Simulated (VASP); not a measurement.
# ScCo (Pm-3m) in VASP: relaxation of the atoms with LDA

Aim: the relaxation of the atoms of ScCo with LDA.

Program: VASP 6.6.1. These are calculated values, not measurements. Logs are shortened: lines on timing, memory, paths and dates and some standing lists are left out, and cuts for length are marked.

### 1 The cell of the first run

The structure is cubic, space group Pm-3m (No. 221). Conventional cell: a = 3.145 Å, b = 3.145 Å, c = 3.145 Å, α = 90.00°, β = 90.00°, γ = 90.00°. Sc (site symmetry m-3m) has 8 Co at 2.72 Å and 6 Sc at 3.15 Å within 3.6 Å. Within 3.6 Å of Co (site symmetry m-3m) lie 8 Sc at 2.72 Å and 6 Co at 3.15 Å.

### 2 Relaxation of the atoms, LDA, collinear spin, ferromagnetic start

INCAR

```
SYSTEM = ScCo
  PREC = Accurate
  ENCUT = 520
  EDIFF = 1E-7
  ISMEAR = -1
  SIGMA = 0.05
  LREAL = .FALSE.
  LASPH = .TRUE.
  NELM = 200
  ALGO = Normal
  ISIF = 2
  LWAVE = .FALSE.
  LCHARG = .FALSE.
  ISPIN = 2
  MAGMOM = 0 2
  LORBIT = 11
  LMAXMIX = 4
  IBRION = 2
  NSW = 50
  EDIFFG = -0.01
  GGA_COMPAT = .FALSE.
  NELMIN = 4
```

KPOINTS

```
regular mesh
0
G
  11 11 11
  0 0 0
```

POSCAR

```
ScCo
1.0
    3.1450000000      0.0000000000      0.0000000000
    0.0000000000      3.1450000000      0.0000000000
    0.0000000000      0.0000000000      3.1450000000
Sc Co
1 1
Direct
    0.5000000000      0.5000000000      0.5000000000
    0.0000000000      0.0000000000      0.0000000000
```

Potentials or basis: VASP PAW LDA potentials, release 64 (Sc_sv, Co).

The run is started by

```
$ cat potpaw_LDA.64/Sc_sv/POTCAR potpaw_LDA.64/Co/POTCAR > POTCAR
$ mpirun -np 1 vasp_std > vasp.out
```

OUTCAR:

```text
SYSTEM = ScCo
   PREC = Accurate
   ENCUT = 520
   EDIFF = 1E-7
   ISMEAR = -1
   LREAL = .FALSE.
   LASPH = .TRUE.
   NELM = 200
   ISIF = 2
   ISPIN = 2
   LORBIT = 11
   IBRION = 2
   NSW = 50
   EDIFFG = -0.01
   NELMIN = 4

 ion  position               nearest neighbor table
   1  0.500  0.500  0.500-   2 2.72   2 2.72   2 2.72   2 2.72   2 2.72   2 2.72   2 2.72   2 2.72

   2  0.000  0.000  0.000-   1 2.72   1 2.72   1 2.72   1 2.72   1 2.72   1 2.72   1 2.72   1 2.72

  LATTYP: Found a simple cubic cell.
 ALAT       =     3.1450000000

  Lattice vectors:

 A1 = (   3.1450000000,   0.0000000000,   0.0000000000)
 A2 = (   0.0000000000,   3.1450000000,   0.0000000000)
 A3 = (   0.0000000000,   0.0000000000,   3.1450000000)

Analysis of symmetry for initial positions (statically):
=====================================================================
 Subroutine PRICEL returns:
 Original cell was already a primitive cell.

 Routine SETGRP: Setting up the symmetry group for a
 simple cubic supercell.

 Subroutine GETGRP returns: Found 48 space group operations
 (whereof 48 operations were pure point group operations)
 out of a pool of 48 trial point group operations.

The static configuration has the point symmetry O_h .

Analysis of symmetry for dynamics (positions and initial velocities):
=====================================================================
 Subroutine PRICEL returns:
 Original cell was already a primitive cell.

 Routine SETGRP: Setting up the symmetry group for a
 simple cubic supercell.

 Subroutine GETGRP returns: Found 48 space group operations
 (whereof 48 operations were pure point group operations)
 out of a pool of 48 trial point group operations.

The dynamic configuration has the point symmetry O_h .

Analysis of structural, dynamic, and magnetic symmetry:
=====================================================================
 Subroutine PRICEL returns:
 Original cell was already a primitive cell.

 Routine SETGRP: Setting up the symmetry group for a
 simple cubic supercell.

 Subroutine GETGRP returns: Found 48 space group operations
 (whereof 48 operations were pure point group operations)
 out of a pool of 48 trial point group operations.

The overall configuration has the point symmetry O_h .

 Subroutine INISYM returns: Found 48 space group operations
 (whereof 48 operations are pure point group operations),
 and found     1 'primitive' translations

----------------------------------------------------------------------------------------

                                     Primitive cell

  volume of cell :      31.1073

  direct lattice vectors                    reciprocal lattice vectors
     3.145000000  0.000000000  0.000000000     0.317965024  0.000000000  0.000000000
     0.000000000  3.145000000  0.000000000     0.000000000  0.317965024  0.000000000
     0.000000000  0.000000000  3.145000000     0.000000000  0.000000000  0.317965024

  length of vectors
     3.145000000  3.145000000  3.145000000     0.317965024  0.317965024  0.317965024

  position of ions in fractional coordinates (direct lattice)
     0.500000000  0.500000000  0.500000000
     0.000000000  0.000000000  0.000000000

  ion indices of the primitive-cell ions
   primitive index   ion index
                 1           1
                 2           2

----------------------------------------------------------------------------------------

 KPOINTS: regular mesh

Automatic generation of k-mesh.
 Grid dimensions read from file:
 generate k-points for:   11   11   11

 Generating k-lattice:

  Cartesian coordinates                     Fractional coordinates (reciprocal lattice)
     0.028905911  0.000000000  0.000000000     0.090909091  0.000000000  0.000000000
     0.000000000  0.028905911  0.000000000     0.000000000  0.090909091  0.000000000
     0.000000000  0.000000000  0.028905911     0.000000000  0.000000000  0.090909091

  Length of vectors
     0.028905911  0.028905911  0.028905911

[... 42 lines left out ...]
   NGXF,Y,Z  is equivalent  to a cutoff of  25.37, 25.37, 25.37 a.u.
 SYSTEM =  ScCo
   PREC   = accura    normal or accurate (medium, high low for compatibility)
   ISTART =      0    job   : 0-new  1-cont  2-samecut
   ICHARG =      2    charge: 1-file 2-atom 10-const
   ISPIN  =      2    spin polarized calculation?
   LNONCOLLINEAR =      F non collinear calculations
   LSORBIT =      F    spin-orbit coupling
   LASPH  =      T    aspherical Exc in radial PAW
   ENCUT  =  520.0 eV  38.22 Ry    6.18 a.u.   5.85  5.85  5.85*2*pi/ulx,y,z
   NELM   =    200;   NELMIN=  4; NELMDL= -5     # of ELM steps
   EDIFF  = 0.1E-06   stopping-criterion for ELM
   LREAL  =      F    real-space projection
   EDIFFG = -.1E-01   stopping-criterion for IOM
   NSW    =     50    number of steps for IOM
   IBRION =      2    ionic relax: 0-MD 1-quasi-New 2-CG
   NFREE  =      1    steps in history (QN), initial steepest desc. (CG)
   ISIF   =      2    stress and relaxation
   ISYM   =      2    0-nonsym 1-usesym 2-fastsym
   POTIM  = 0.5000    time-step for ionic-motion
   TEBEG  =    0.0;   TEEND  =   0.0 temperature during run
   PSTRESS=    0.0 pullay stress
   NELECT =      20.0000    total number of electrons
   NUPDOWN=      -1.0000    fix difference up-down
   EMIN   =  10.00;   EMAX   =-10.00  energy-range for DOS
   EFERMI =   0.00;   METHOD = LEGACY
   ISMEAR =    -1;   SIGMA  =   0.05  broadening in eV -4-tet -1-fermi 0-gaus
   EFERMI_NEDOS =   21; number of points for ismear=-14 and -15
   IALGO  =     38    algorithm
   IMIX   =      4    mixing-type and parameters
     AMIX     =   0.40;   BMIX     =  1.00
     AMIX_MAG =   1.60;   BMIX_MAG =  1.00
  volume/ion in A,a.u.               =      15.55       104.96
  Fermi-wavevector in a.u.,A,eV,Ry     =   1.412963  2.670113 27.163555  1.996465
  Thomas-Fermi vector in A             =   2.534658
   LORBIT       =     11    0 simple, 1 ext, 2 COOP (PROOUT), +10 PAW based schemes
   GGA     = CA    functional components
   LHFCALC =     F    Hartree Fock is set to
   AEXX    =    0.0000 exact exchange contribution
   IVDW    =     0    specifies the selected vdW correction
   LEPSILON=     F    determine dielectric tensor
   LRPA    =     F    only Hartree local field effects (RPA)
 conjugate gradient relaxation of ions
 spin polarized calculation
  energy-cutoff  :      520.00
  volume of cell :       31.11
 maximum number of plane-waves:       855
 NGX is ok and might be reduce to    24

 number of electron      19.9999992 magnetization      -0.0028877

 number of electron      19.9999992 magnetization       0.0003169

 Free energy of the ion-electron system (eV)
  ---------------------------------------------------
  ext. energy  EPLUGINS =         0.00000000
  ---------------------------------------------------
  free energy    TOTEN  =       -15.58832348 eV

  energy without entropy =      -15.58235951  energy(sigma->0) =      -15.58534149

 E-fermi :   6.2213     XC(G=0): -11.9976

 val. band max:        6.1584434085   @ k =   0.4545   0.4545   0.3636
 cond. band min:       6.3220888140   @ k =   0.4545   0.4545   0.0909
 fundamental gap:      0.1636454055
 Fermi energy:         6.2213254855

 spin component 1

 k-point     1 :       0.0000    0.0000    0.0000
  band No.  band energies     occupation
      1     -42.0686      1.00000
      2     -20.9044      1.00000
      3     -20.9044      1.00000
      4     -20.9044      1.00000
      5      -0.2466      1.00000
      6       3.5525      1.00000
      7       3.5525      1.00000
      8       5.4503      1.00000
      9       5.4503      1.00000
     10       5.4503      1.00000
     11       7.9899      0.00000
     12       7.9899      0.00000
     13      10.4752      0.00000
     14      10.4752      0.00000
[... 403 lines left out ...]
      4     -20.9122      1.00000
      5       1.2833      1.00000
      6       4.0558      1.00000
      7       4.1028      1.00000
      8       5.2637      1.00000
      9       5.2744      1.00000
     10       5.5545      1.00000
     11       7.6331      0.00000
     12       7.7183      0.00000
     13       8.8874      0.00000
     14       8.9462      0.00000
     15      10.1661      0.00000

 [... further k-points ...]

 spin component 2

 k-point     1 :       0.0000    0.0000    0.0000
  band No.  band energies     occupation
      1     -42.0688      1.00000
      2     -20.9046      1.00000
      3     -20.9046      1.00000
      4     -20.9046      1.00000
      5      -0.2467      1.00000
      6       3.5528      1.00000
      7       3.5528      1.00000
      8       5.4508      1.00000
      9       5.4508      1.00000
     10       5.4508      1.00000
     11       7.9900      0.00000
     12       7.9900      0.00000
     13      10.4751      0.00000
     14      10.4751      0.00000
[... 403 lines left out ...]
      4     -20.9124      1.00000
      5       1.2831      1.00000
      6       4.0562      1.00000
      7       4.1033      1.00000
      8       5.2641      1.00000
      9       5.2748      1.00000
     10       5.5550      1.00000
     11       7.6331      0.00000
     12       7.7186      0.00000
     13       8.8872      0.00000
     14       8.9460      0.00000
     15      10.1659      0.00000

 [... further k-points ...]

------------------------ aborting loop because EDIFF is reached ----------------------------------------

  FORCE on cell =-STRESS in cart. coord.  units (eV):
  Direction    XX          YY          ZZ          XY          YZ          ZX
  --------------------------------------------------------------------------------------
  -------------------------------------------------------------------------------------
  Total       -2.4016522     -2.4016522     -2.4016522     -0.0000000     -0.0000000      0.0000000
  in kB     -123.6968785   -123.6968785   -123.6968785     -0.0000000     -0.0000000      0.0000000
  external PRESSURE =    -123.6968785 kB  Pullay stress =       0.0000000 kB

 VOLUME and BASIS-vectors are now :
 -----------------------------------------------------------------------------
  energy-cutoff  :      520.00
  volume of cell :       31.11
      direct lattice vectors                 reciprocal lattice vectors
     3.145000000  0.000000000  0.000000000     0.317965024  0.000000000  0.000000000
     0.000000000  3.145000000  0.000000000     0.000000000  0.317965024  0.000000000
     0.000000000  0.000000000  3.145000000     0.000000000  0.000000000  0.317965024

 POSITION                                       TOTAL-FORCE (eV/Angst)
 -----------------------------------------------------------------------------------
      1.57250      1.57250      1.57250         0.000000      0.000000      0.000000
      0.00000      0.00000      0.00000         0.000000      0.000000      0.000000
 -----------------------------------------------------------------------------------
    total drift:                                0.000000      0.000000     -0.000000

  FREE ENERGIE OF THE ION-ELECTRON SYSTEM (eV)
  ---------------------------------------------------
  free  energy   TOTEN  =       -15.5883234794 eV

  energy  without entropy=      -15.5823595106  energy(sigma->0) =      -15.58534149

 reached required accuracy - stopping structural energy minimisation

 total charge

# of ion       s       p       d       tot
------------------------------------------
    1        2.284   6.180   1.113   9.578
    2        0.487   0.315   7.391   8.192
--------------------------------------------------
tot          2.771   6.495   8.504  17.770

 magnetization (x)

# of ion       s       p       d       tot
------------------------------------------
    1       -0.000  -0.000  -0.000  -0.000
    2        0.000  -0.000   0.001   0.001
--------------------------------------------------
tot         -0.000  -0.000   0.000   0.000
```

It took 60 s on 1 thread of Intel Xeon 8259CL, shared host; peak memory 0.16 GiB.

Results:

```yaml
Free_energy: -15.5883 eV
Pressure_after_relaxing: -12.4 GPa
Band_gap_on_the_k_mesh: zero (filled and empty bands overlap)
Net_moment: 0.00 μB per cell
Valence_electrons_inside_the_program's_atomic_spheres: Sc 9.58; Co 8.19
```

Final structure:
```
Sc Co
1.0
     3.14500    0.00000    0.00000
     0.00000    3.14500    0.00000
     0.00000    0.00000    3.14500
Sc Co
1 1
Direct
  0.50000 0.50000 0.50000
  0.00000 0.00000 0.00000
```

Levels at points of the mesh, in eV from the Fermi level:
Spin up:
```
           k point  band 7  band 8  band 9  band 10  band 11  band 12  band 13  band 14
(0.00, 0.00, 0.00)   -2.67   -0.77   -0.77    -0.77     1.77     1.77     4.25     4.25
```
Spin down:
| k point | band 8 | band 9 | band 10 | band 11 | band 12 | band 13 |
| --- | --- | --- | --- | --- | --- | --- |
| (0.00, 0.00, 0.00) | -0.77 | -0.77 | -0.77 | 1.77 | 1.77 | 4.25 |

Caveat: the relaxation stopped at its first step, so nothing moved; the moments typed at the start vanished in this run.

The gap in the log of VASP goes by the Fermi energy; the results here count the filled bands.